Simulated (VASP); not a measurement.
# CsH4 (C2/m) in VASP: single point with PBE

Aim: the single point of CsH4 with PBE.

Everything below comes from runs of VASP 6.6.1. Logs are shortened: lines on timing, memory, paths and dates and some standing lists are left out, and cuts for length are marked.

## (1) The cell of the first run

The structure is monoclinic, space group C2/m (No. 12). The conventional cell has a = 4.908 Å, b = 2.996 Å, c = 11.701 Å, α = 90.00°, β = 91.89°, γ = 90.00°. Cs (site symmetry 2/m) has 6 Cs at 2.88 to 3.00 Å and 8 H at 2.90 to 3.76 Å within 3.8 Å. H (site symmetry m) has 9 H at 2.82 to 3.00 Å and 4 Cs at 2.90 to 3.76 Å within 3.8 Å. Within 3.7 Å of H (site symmetry m) lie 13 H at 2.75 to 3.69 Å.

The cell was generated, and may not be a known phase.

## (2) Single point, PBE

Contents of INCAR:

```
ALGO = Normal ; EDIFF = 1E-6
ENCUT = 500 ; GGA = PE
GGA_COMPAT = F ; ISIF = 2
ISMEAR = 0 ; LASPH = T
LCHARG = F ; LREAL = F
LWAVE = F ; NBANDS = 14
NELM = 120 ; PREC = Accurate
SIGMA = 0.1
```

Contents of KPOINTS:

```
k-points
0
Gamma
  6 6 2
```

Contents of POSCAR:

```
CsH4
1.0
    2.4538453100     -1.4982281600      0.0000000000
    2.4538453100      1.4982281600      0.0000000000
   -0.3867453900      0.0000000000     11.6943971700
Cs H
1 4
Direct
    0.0000000000      0.0000000000      0.0000000000
    0.5664407000      0.5664407000      0.7907624200
    0.2110909700      0.2110909700      0.5967549100
    0.7889090300      0.7889090300      0.4032450900
    0.4335593000      0.4335593000      0.2092375800
```

Potentials or basis: VASP PAW PBE potentials, release 64 (Cs_sv, H).

Launch:

```bash
> cat potpaw_PBE.64/Cs_sv/POTCAR potpaw_PBE.64/H/POTCAR > POTCAR
> mpirun -np 1 vasp_std > vasp.out
```

OUTCAR:

```text
EDIFF = 1E-6
   ENCUT = 500
   GGA = PE
   ISIF = 2
   ISMEAR = 0
   LASPH = T
   LREAL = F
   NELM = 120
   PREC = Accurate

 ion  position               nearest neighbor table
   1  0.000  0.000  0.000-
   2  0.566  0.566  0.791-
   3  0.211  0.211  0.597-
   4  0.789  0.789  0.403-
   5  0.434  0.434  0.209-

  LATTYP: Found a base centered monoclinic cell.
 ALAT       =     4.9076906200
 B/A-ratio  =     0.6105634100
 C/A-ratio  =     2.3841744227
 COS(beta)  =    -0.0330529285

  Lattice vectors:

 A1 = (   2.4538453100,  -1.4982281600,   0.0000000000)
 A2 = (   2.4538453100,   1.4982281600,   0.0000000000)
 A3 = (  -0.3867453900,   0.0000000000,  11.6943971700)

Analysis of symmetry for initial positions (statically):
=====================================================================
 Subroutine PRICEL returns:
 Original cell was already a primitive cell.

 Routine SETGRP: Setting up the symmetry group for a
 base centered monoclinic supercell.

 Subroutine GETGRP returns: Found  4 space group operations
 (whereof  4 operations were pure point group operations)
 out of a pool of  4 trial point group operations.

The static configuration has the point symmetry C_2h.

Analysis of symmetry for dynamics (positions and initial velocities):
=====================================================================
 Subroutine PRICEL returns:
 Original cell was already a primitive cell.

 Routine SETGRP: Setting up the symmetry group for a
 base centered monoclinic supercell.

 Subroutine GETGRP returns: Found  4 space group operations
 (whereof  4 operations were pure point group operations)
 out of a pool of  4 trial point group operations.

The dynamic configuration has the point symmetry C_2h.

 Subroutine INISYM returns: Found  4 space group operations
 (whereof  4 operations are pure point group operations),
 and found     1 'primitive' translations

----------------------------------------------------------------------------------------

                                     Primitive cell

  volume of cell :      85.9870

  direct lattice vectors                    reciprocal lattice vectors
     2.453845310 -1.498228160  0.000000000     0.203761826 -0.333727541  0.006738607
     2.453845310  1.498228160  0.000000000     0.203761826  0.333727541  0.006738607
    -0.386745390  0.000000000 11.694397170     0.000000000  0.000000000  0.085511035

[... 103 lines left out ...]
   EFERMI =   0.00;   METHOD = LEGACY
   ISMEAR =     0;   SIGMA  =   0.10  broadening in eV -4-tet -1-fermi 0-gaus
   EFERMI_NEDOS =   21; number of points for ismear=-14 and -15
   IALGO  =     38    algorithm
   IMIX   =      4    mixing-type and parameters
     AMIX     =   0.40;   BMIX     =  1.00
     AMIX_MAG =   1.60;   BMIX_MAG =  1.00
  volume/ion in A,a.u.               =      17.20       116.05
  Fermi-wavevector in a.u.,A,eV,Ry     =   0.872124  1.648076 10.348597  0.760600
  Thomas-Fermi vector in A             =   1.991329
   LORBIT       =      0    0 simple, 1 ext, 2 COOP (PROOUT), +10 PAW based schemes
   GGA     = PE    functional components
   LHFCALC =     F    Hartree Fock is set to
   AEXX    =    0.0000 exact exchange contribution
   IVDW    =     0    specifies the selected vdW correction
   LEPSILON=     F    determine dielectric tensor
   LRPA    =     F    only Hartree local field effects (RPA)
 non-spin polarized calculation
 Gauss-broadening in eV      SIGMA  =   0.10
  energy-cutoff  :      500.00
  volume of cell :       85.99
 maximum number of plane-waves:      2210
 NGX is ok and might be reduce to    24
   NGX = 11   NGY = 11   NGZ = 43

 number of electron      12.9999998 magnetization

 Free energy of the ion-electron system (eV)
  ---------------------------------------------------
  ext. energy  EPLUGINS =         0.00000000
  ---------------------------------------------------
  free energy    TOTEN  =        -3.13909782 eV

  energy without entropy =       -3.12033930  energy(sigma->0) =       -3.12971856

 E-fermi :  -1.4081     XC(G=0):  -7.4862

 val. band max:       -1.4227346767   @ k =  -0.3333   0.1667   0.5000
 cond. band min:      -1.3874971206   @ k =   0.5000   0.5000   0.0000
 fundamental gap:      0.0352375560
 Fermi energy:        -1.4080564099

 k-point     1 :       0.0000    0.0000    0.0000
  band No.  band energies     occupation
      1     -26.8976      2.00000
      2     -12.8227      2.00000
      3      -7.1776      2.00000
      4      -6.5966      2.00000
      5      -4.9047      2.00000
      6      -3.6784      2.00000
      7      -3.5824      2.00000
      8      -1.5496      1.95465
      9       2.8074      0.00000
     10       3.5824      0.00000
     11       4.6663      0.00000
     12       5.5522      0.00000
     13       8.4846      0.00000
     14       8.6788      0.00000
[... 377 lines left out ...]
      1     -23.8773      2.00000
      2     -15.2870      2.00000
      3     -11.7847      2.00000
      4     -10.2161      2.00000
      5      -1.7274      1.99999
      6      -1.4291      1.23355
      7      -0.9825      0.00000
      8      -0.2415      0.00000
      9       0.8989      0.00000
     10       1.8013      0.00000
     11       4.2967      0.00000
     12       6.2552      0.00000
     13       6.9109      0.00000
     14       7.4715      0.00000

 [... further k-points ...]

------------------------ aborting loop because EDIFF is reached ----------------------------------------

  FORCE on cell =-STRESS in cart. coord.  units (eV):
  Direction    XX          YY          ZZ          XY          YZ          ZX
  --------------------------------------------------------------------------------------
  -------------------------------------------------------------------------------------
  Total       11.0280604     10.2447830     -6.1230907      0.0000000      0.0000000     -0.2924796
  in kB      205.4834009    190.8887681   -114.0901901      0.0000000      0.0000000     -5.4497070
  external PRESSURE =      94.0939930 kB  Pullay stress =       0.0000000 kB

 VOLUME and BASIS-vectors are now :
 -----------------------------------------------------------------------------
  energy-cutoff  :      500.00
  volume of cell :       85.99
      direct lattice vectors                 reciprocal lattice vectors
     2.453845310 -1.498228160  0.000000000     0.203761826 -0.333727541  0.006738607
     2.453845310  1.498228160  0.000000000     0.203761826  0.333727541  0.006738607
    -0.386745390  0.000000000 11.694397170     0.000000000  0.000000000  0.085511035

 POSITION                                       TOTAL-FORCE (eV/Angst)
 -----------------------------------------------------------------------------------
      0.00000      0.00000      0.00000         0.000000      0.000000      0.000000
      2.47409      0.00000      9.24749         0.008420      0.000000      0.372999
      0.80518      0.00000      6.97869         0.034293      0.000000     -0.188172
      3.71577      0.00000      4.71571        -0.034293      0.000000      0.188172
      2.04685      0.00000      2.44691        -0.008420      0.000000     -0.372999
 -----------------------------------------------------------------------------------
    total drift:                               -0.000000     -0.000000     -0.000000

  FREE ENERGIE OF THE ION-ELECTRON SYSTEM (eV)
  ---------------------------------------------------
  free  energy   TOTEN  =        -3.1390978168 eV

  energy  without entropy=       -3.1203393013  energy(sigma->0) =       -3.12971856
```

stdout:

```text
POSCAR found type information on POSCAR CsH
 POSCAR found :  2 types and       5 ions
 scaLAPACK will be used
 LDA part: xc-table for (Slater+PW92), standard interpolation
 POSCAR, INCAR and KPOINTS ok, starting setup
 FFT: planning ... GRIDC
 FFT: planning ... GRID_SOFT
 FFT: planning ... GRID
 WAVECAR not read
 entering main loop
```

It took 84 s on 1 thread of Intel Xeon 8481C, shared host; peak memory 0.22 GiB.

Results:

| Item | Value |
| --- | --- |
| Free energy | -3.1391 eV |
| Pressure | 9.4 GPa |
| Largest force | 0.373 eV/Å |
| Band gap on the k mesh | zero (an odd number of electrons rules out a gap without spin polarisation) |

Forces in eV/Å, atoms in the order of the input:
```
Cs   0.000  0.000  0.000
H    0.008  0.000  0.373
H    0.034  0.000 -0.188
H   -0.034  0.000  0.188
H   -0.008  0.000 -0.373
```

Levels at points of the mesh, in eV from the Fermi level:
```
           k point  band 3  band 4  band 5  band 6  band 7  band 8  band 9  band 10  band 11  band 12
(0.00, 0.00, 0.00)   -5.77   -5.19   -3.50   -2.27   -2.17   -0.14    4.22     4.99     6.07     6.96
(0.50, 0.00, 0.00)   -8.98   -7.61   -1.34    0.03    0.13    0.70    0.88     3.10     5.74     7.07
(0.50, 0.50, 0.00)   -8.73   -8.70   -0.66    0.02    0.16    0.89    1.16     1.75     6.99     7.52
(0.00, 0.00, 0.50)   -5.77   -5.19   -3.22   -3.09   -1.16   -0.69    4.26     4.99     6.51     7.10
(0.50, 0.00, 0.50)   -8.98   -7.61   -1.34   -0.06    0.43    0.48    0.88     3.12     5.74     7.61
(0.50, 0.50, 0.50)   -8.73   -8.70   -0.67    0.03    0.29    0.61    1.35     1.72     6.76     8.04
```

Caveat: the k points lie up to 0.41 Å⁻¹ apart, too coarse for converged energies and pressures of a metal; spin-orbit coupling is left out, which moves the levels of the heavy elements; an odd number of electrons without spin polarisation forces a metal; a magnetic or distorted state may lie lower.

The gap in the log of VASP goes by the Fermi energy; the results here count the filled bands.